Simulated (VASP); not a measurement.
# Ga2O3 (R-3c) in VASP: single point with PBE

Aim: the single point of Ga2O3 with PBE.

All numbers are computed with VASP 6.6.1; they aren't measurements. Logs are shortened: lines on timing, memory, paths and dates and some standing lists are left out, and cuts for length are marked.

## (1) The cell of the first run

It takes space group R-3c (No. 167, trigonal). Conventional cell: a = 5.058 Å, b = 5.058 Å, c = 13.624 Å, α = 90.00°, β = 90.00°, γ = 120.00°. Ga (site symmetry 3) has 6 O at 1.95 to 2.10 Å within 2.6 Å. O (site symmetry 2) has 4 Ga at 1.95 to 2.10 Å and 8 O at 2.66 to 2.88 Å within 2.9 Å.

## (2) Single point, PBE

File INCAR:

```
PREC = Accurate
ENCUT = 600
EDIFF = 1E-6
ISMEAR = 0
SIGMA = 0.02
LREAL = F
LASPH = T
NELM = 120
ALGO = Normal
ISIF = 2
LWAVE = F
LCHARG = F
GGA = PE
NBANDS = 55
GGA_COMPAT = F
```

File KPOINTS:

```
Automatic mesh
0
Gamma
  6 6 6
```

File POSCAR:

```
Ga2O3
1.0
    2.5289757313      1.4601048361      4.5413217176
   -2.5289757313      1.4601048361      4.5413217176
    0.0000000000     -2.9202096216      4.5413217338
Ga O
4 6
Direct
    0.3558414605      0.3558414605      0.3558414605
    0.1441585395      0.1441585395      0.1441585395
    0.6441585395      0.6441585395      0.6441585395
    0.8558414605      0.8558414605      0.8558414605
    0.5531021255      0.9468978745      0.2500000000
    0.2500000000      0.5531021255      0.9468978745
    0.9468978745      0.2500000000      0.5531021255
    0.4468978745      0.0531021255      0.7500000000
    0.7500000000      0.4468978745      0.0531021255
    0.0531021255      0.7500000000      0.4468978745
```

Potentials or basis: VASP PAW PBE potentials, release 64 (Ga_d, O).

Started as:

```
$ cat potpaw_PBE.64/Ga_d/POTCAR potpaw_PBE.64/O/POTCAR > POTCAR
$ mpirun -np 1 vasp_std > vasp.out
```

OUTCAR:

```text
PREC = Accurate
   ENCUT = 600
   EDIFF = 1E-6
   ISMEAR = 0
   LREAL = F
   LASPH = T
   NELM = 120
   ISIF = 2
   GGA = PE

 ion  position               nearest neighbor table
   1  0.356  0.356  0.356-   8 1.95  10 1.95   9 1.95   6 2.10   5 2.10   7 2.10   2 2.88
   2  0.144  0.144  0.144-   8 1.95   9 1.95  10 1.95   7 2.10   5 2.10   6 2.10   1 2.88
   3  0.644  0.644  0.644-   5 1.95   7 1.95   6 1.95   9 2.10   8 2.10  10 2.10   4 2.88
   4  0.856  0.856  0.856-   5 1.95   6 1.95   7 1.95  10 2.10   8 2.10   9 2.10   3 2.88
   5  0.553  0.947  0.250-   3 1.95   4 1.95   1 2.10   2 2.10
   6  0.250  0.553  0.947-   4 1.95   3 1.95   1 2.10   2 2.10
   7  0.947  0.250  0.553-   3 1.95   4 1.95   2 2.10   1 2.10
   8  0.447  0.053  0.750-   1 1.95   2 1.95   3 2.10   4 2.10
   9  0.750  0.447  0.053-   2 1.95   1 1.95   3 2.10   4 2.10
  10  0.053  0.750  0.447-   1 1.95   2 1.95   4 2.10   3 2.10

  LATTYP: Found a trigonal (rhomboedric) cell.
 ALAT       =     5.3991876541
 COS(alpha) =     0.5612041868

  Lattice vectors:

 A1 = (   2.5289757313,   1.4601048361,   4.5413217176)
 A2 = (  -2.5289757313,   1.4601048361,   4.5413217176)
 A3 = (   0.0000000000,  -2.9202096216,   4.5413217338)

Analysis of symmetry for initial positions (statically):
=====================================================================
 Subroutine PRICEL returns:
 Original cell was already a primitive cell.

 Routine SETGRP: Setting up the symmetry group for a
 trigonal (rhombohedral) supercell.

 Subroutine GETGRP returns: Found 12 space group operations
 (whereof  6 operations were pure point group operations)
 out of a pool of 12 trial point group operations.

The static configuration has the point symmetry S_6 .
 The point group associated with its full space group is D_3d.

Analysis of symmetry for dynamics (positions and initial velocities):
=====================================================================
 Subroutine PRICEL returns:
 Original cell was already a primitive cell.

 Routine SETGRP: Setting up the symmetry group for a
 trigonal (rhombohedral) supercell.

 Subroutine GETGRP returns: Found 12 space group operations
 (whereof  6 operations were pure point group operations)
 out of a pool of 12 trial point group operations.

The dynamic configuration has the point symmetry S_6 .
 The point group associated with its full space group is D_3d.

 Subroutine INISYM returns: Found 12 space group operations
 (whereof  6 operations are pure point group operations),
 and found     1 'primitive' translations

----------------------------------------------------------------------------------------

                                     Primitive cell

  volume of cell :     100.6149

  direct lattice vectors                    reciprocal lattice vectors
     2.528975731  1.460104836  4.541321718     0.197708501  0.114147056  0.073400070
    -2.528975731  1.460104836  4.541321718    -0.197708501  0.114147056  0.073400070
     0.000000000 -2.920209622  4.541321734     0.000000000 -0.228294112  0.073400071

  length of vectors
     5.399187654  5.399187654  5.399187654     0.239803611  0.239803611  0.239803611

  position of ions in fractional coordinates (direct lattice)
     0.355841461  0.355841461  0.355841461
     0.144158539  0.144158539  0.144158539
     0.644158539  0.644158539  0.644158539
     0.855841461  0.855841461  0.855841461
     0.553102125  0.946897875  0.250000000
     0.250000000  0.553102125  0.946897875
     0.946897875  0.250000000  0.553102125
     0.446897875  0.053102125  0.750000000
     0.750000000  0.446897875  0.053102125
     0.053102125  0.750000000  0.446897875

  ion indices of the primitive-cell ions
   primitive index   ion index
                 1           1
                 2           2
                 3           3
                 4           4
                 5           5
                 6           6
                 7           7
                 8           8
                 9           9
                10          10

----------------------------------------------------------------------------------------

 KPOINTS: Automatic mesh

Automatic generation of k-mesh.
 Grid dimensions read from file:
 generate k-points for:    6    6    6

 Generating k-lattice:

  Cartesian coordinates                     Fractional coordinates (reciprocal lattice)
     0.032951417  0.019024509  0.012233345     0.166666667 -0.000000000  0.000000000
    -0.032951417  0.019024509  0.012233345    -0.000000000  0.166666667  0.000000000
     0.000000000 -0.038049019  0.012233345     0.000000000  0.000000000  0.166666667

  Length of vectors
     0.039967269  0.039967269  0.039967269

  Shift w.r.t. Gamma in fractional coordinates (k-lattice)
     0.000000000  0.000000000  0.000000000

 Subroutine IBZKPT returns following result:
 ===========================================

 Found     32 irreducible k-points:

 Following reciprocal coordinates:
            Coordinates               Weight
  0.000000  0.000000  0.000000      1.000000
  0.166667  0.000000 -0.000000      6.000000
  0.333333 -0.000000  0.000000      6.000000
  0.500000 -0.000000  0.000000      3.000000
  0.166667  0.166667 -0.000000      6.000000
  0.333333  0.166667  0.000000     12.000000
[... 16 lines left out ...]
  0.500000  0.500000  0.166667      6.000000
 -0.333333  0.500000  0.166667     12.000000
 [... further k-points ...]
   k-points           NKPTS =     32   k-points in BZ     NKDIM =     32   number of bands    NBANDS=     55
   number of dos      NEDOS =    301   number of ions     NIONS =     10
   total plane-waves  NPLWV = 110592
   dimension x,y,z NGX =    48 NGY =   48 NGZ =   48
   dimension x,y,z NGXF=    96 NGYF=   96 NGZF=   96
   ions per type =               4   6
   NGX,Y,Z   is equivalent  to a cutoff of  14.78, 14.78, 14.78 a.u.
   NGXF,Y,Z  is equivalent  to a cutoff of  29.56, 29.56, 29.56 a.u.
 SYSTEM =  unknown system
   PREC   = accura    normal or accurate (medium, high low for compatibility)
   ISTART =      0    job   : 0-new  1-cont  2-samecut
   ICHARG =      2    charge: 1-file 2-atom 10-const
   ISPIN  =      1    spin polarized calculation?
   LNONCOLLINEAR =      F non collinear calculations
   LSORBIT =      F    spin-orbit coupling
   LASPH  =      T    aspherical Exc in radial PAW
   ENCUT  =  600.0 eV  44.10 Ry    6.64 a.u.  10.78 10.78 10.78*2*pi/ulx,y,z
   NELM   =    120;   NELMIN=  2; NELMDL= -5     # of ELM steps
   EDIFF  = 0.1E-05   stopping-criterion for ELM
   LREAL  =      F    real-space projection
   EDIFFG = 0.1E-04   stopping-criterion for IOM
   NSW    =      0    number of steps for IOM
   IBRION =     -1    ionic relax: 0-MD 1-quasi-New 2-CG
   NFREE  =      0    steps in history (QN), initial steepest desc. (CG)
   ISIF   =      2    stress and relaxation
   ISYM   =      2    0-nonsym 1-usesym 2-fastsym
   POTIM  = 0.5000    time-step for ionic-motion
   TEBEG  =    0.0;   TEEND  =   0.0 temperature during run
   PSTRESS=    0.0 pullay stress
   NELECT =      88.0000    total number of electrons
   NUPDOWN=      -1.0000    fix difference up-down
   EMIN   =  10.00;   EMAX   =-10.00  energy-range for DOS
   EFERMI =   0.00;   METHOD = LEGACY
   ISMEAR =     0;   SIGMA  =   0.02  broadening in eV -4-tet -1-fermi 0-gaus
   EFERMI_NEDOS =   21; number of points for ismear=-14 and -15
   IALGO  =     38    algorithm
   IMIX   =      4    mixing-type and parameters
     AMIX     =   0.40;   BMIX     =  1.00
     AMIX_MAG =   1.60;   BMIX_MAG =  1.00
  volume/ion in A,a.u.               =      10.06        67.90
  Fermi-wavevector in a.u.,A,eV,Ry     =   1.565603  2.958561 33.349414  2.451113
  Thomas-Fermi vector in A             =   2.668055
   LORBIT       =      0    0 simple, 1 ext, 2 COOP (PROOUT), +10 PAW based schemes
   GGA     = PE    functional components
   LHFCALC =     F    Hartree Fock is set to
   AEXX    =    0.0000 exact exchange contribution
   IVDW    =     0    specifies the selected vdW correction
   LEPSILON=     F    determine dielectric tensor
   LRPA    =     F    only Hartree local field effects (RPA)
 non-spin polarized calculation
 Gauss-broadening in eV      SIGMA  =   0.02
  energy-cutoff  :      600.00
  volume of cell :      100.61
 maximum number of plane-waves:      3378
 NGX is ok and might be reduce to    48
   NGX = 21   NGY = 21   NGZ = 21

 number of electron      88.0000001 magnetization

 Free energy of the ion-electron system (eV)
  ---------------------------------------------------
  ext. energy  EPLUGINS =         0.00000000
  ---------------------------------------------------
  free energy    TOTEN  =       -59.40831433 eV

  energy without entropy =      -59.40831433  energy(sigma->0) =      -59.40831433

 E-fermi :   4.2200     XC(G=0): -11.9612

 val. band max:        4.1020395938   @ k =  -0.1667   0.1667   0.0000
 cond. band min:       6.4930584879   @ k =   0.0000   0.0000   0.0000
 fundamental gap:      2.3910188941
 Fermi energy:         4.2199518472

 k-point     1 :       0.0000    0.0000    0.0000
  band No.  band energies     occupation
      1     -14.5799      2.00000
      2     -12.7214      2.00000
      3     -12.7214      2.00000
      4     -12.6979      2.00000
      5     -12.6792      2.00000
      6     -12.6792      2.00000
[... 47 lines left out ...]
     54      14.9930      0.00000
     55      16.0644      0.00000

 k-point     2 :       0.1667    0.0000   -0.0000
  band No.  band energies     occupation
      1     -14.4620      2.00000
      2     -12.8440      2.00000
      3     -12.7334      2.00000
      4     -12.7287      2.00000
      5     -12.6883      2.00000
      6     -12.6681      2.00000
[... 47 lines left out ...]
     54      15.5912      0.00000
     55      15.8879      0.00000

 k-point     3 :       0.3333   -0.0000    0.0000
  band No.  band energies     occupation
      1     -14.1325      2.00000
      2     -13.1914      2.00000
      3     -12.7648      2.00000
      4     -12.7552      2.00000
      5     -12.6952      2.00000
      6     -12.6801      2.00000
[... 1152 lines left out ...]
 k-point    23 :       0.5000    0.5000    0.1667
  band No.  band energies     occupation
      1     -13.7949      2.00000
      2     -13.2612      2.00000
      3     -12.9786      2.00000
      4     -12.8172      2.00000
      5     -12.7581      2.00000
      6     -12.6855      2.00000
[... 47 lines left out ...]
     54      16.0192      0.00000
     55      16.1035      0.00000

 k-point    24 :      -0.3333    0.5000    0.1667
  band No.  band energies     occupation
      1     -13.6169      2.00000
      2     -13.3274      2.00000
      3     -13.0407      2.00000
      4     -12.9262      2.00000
      5     -12.7154      2.00000
      6     -12.6765      2.00000
[... 47 lines left out ...]
     54      15.8534      0.00000
     55      16.1428      0.00000

 [... further k-points ...]

------------------------ aborting loop because EDIFF is reached ----------------------------------------

  FORCE on cell =-STRESS in cart. coord.  units (eV):
  Direction    XX          YY          ZZ          XY          YZ          ZX
  --------------------------------------------------------------------------------------
  -------------------------------------------------------------------------------------
  Total        0.4470645      0.4470645      0.3737513      0.0000000     -0.0000000      0.0000000
  in kB        7.1189925      7.1189925      5.9515642      0.0000000     -0.0000000      0.0000000
  external PRESSURE =       6.7298497 kB  Pullay stress =       0.0000000 kB

 VOLUME and BASIS-vectors are now :
 -----------------------------------------------------------------------------
  energy-cutoff  :      600.00
  volume of cell :      100.61
      direct lattice vectors                 reciprocal lattice vectors
     2.528975731  1.460104836  4.541321718     0.197708501  0.114147056  0.073400070
    -2.528975731  1.460104836  4.541321718    -0.197708501  0.114147056  0.073400070
     0.000000000 -2.920209622  4.541321734     0.000000000 -0.228294112  0.073400071

 POSITION                                       TOTAL-FORCE (eV/Angst)
 -----------------------------------------------------------------------------------
      0.00000      0.00000      4.84797         0.000000      0.000000      0.012194
      0.00000      0.00000      1.96401         0.000000     -0.000000     -0.012194
      0.00000      0.00000      8.77599         0.000000     -0.000000     -0.012194
      0.00000      0.00000     11.65995         0.000000      0.000000      0.012194
     -0.99590      1.46010      7.94731         0.001763     -0.000000     -0.000000
     -0.76654     -1.59253      7.94731        -0.000882      0.001527     -0.000000
      1.76244      0.13242      7.94731        -0.000882     -0.001527      0.000000
      0.99590     -1.46010      5.67665        -0.001763     -0.000000      0.000000
      0.76654      1.59253      5.67665         0.000882     -0.001527      0.000000
     -1.76244     -0.13242      5.67665         0.000882      0.001527     -0.000000
 -----------------------------------------------------------------------------------
    total drift:                               -0.000000      0.000000      0.000000

  FREE ENERGIE OF THE ION-ELECTRON SYSTEM (eV)
  ---------------------------------------------------
  free  energy   TOTEN  =       -59.4083143265 eV

  energy  without entropy=      -59.4083143265  energy(sigma->0) =      -59.40831433
```

It took 11 min on 1 thread of Oxide Virtual Turin-like, shared host; peak memory 0.37 GiB.

Results:

```yaml
Free_energy: -59.4083 eV
Pressure: 0.7 GPa
Largest_force: 0.012 eV/Å
Band_gap_on_the_k_mesh: 2.39 eV (least direct gap 2.62 eV)
```

Forces in eV/Å, atoms in the order of the input:
```
Ga   0.000  0.000  0.012
Ga   0.000  0.000 -0.012
Ga   0.000  0.000 -0.012
Ga   0.000  0.000  0.012
O    0.002  0.000  0.000
O   -0.001  0.002  0.000
O   -0.001 -0.002  0.000
O   -0.002  0.000  0.000
O    0.001 -0.002  0.000
O    0.001  0.002  0.000
```

Levels at points of the mesh, in eV from the valence-band top:
```tsv
k point	band 42	band 43	band 44	band 45	band 46	band 47
(0.00, 0.00, 0.00)	-0.31	-0.23	-0.23	2.39	6.30	6.55
(0.50, 0.00, 0.00)	-0.93	-0.15	-0.15	6.00	6.00	6.37
(0.50, 0.50, 0.00)	-0.69	-0.25	-0.15	6.12	6.34	7.23
(0.50, 0.50, 0.50)	-0.29	-0.29	-0.29	5.47	5.47	7.48
```

A k mesh can miss the band edges.
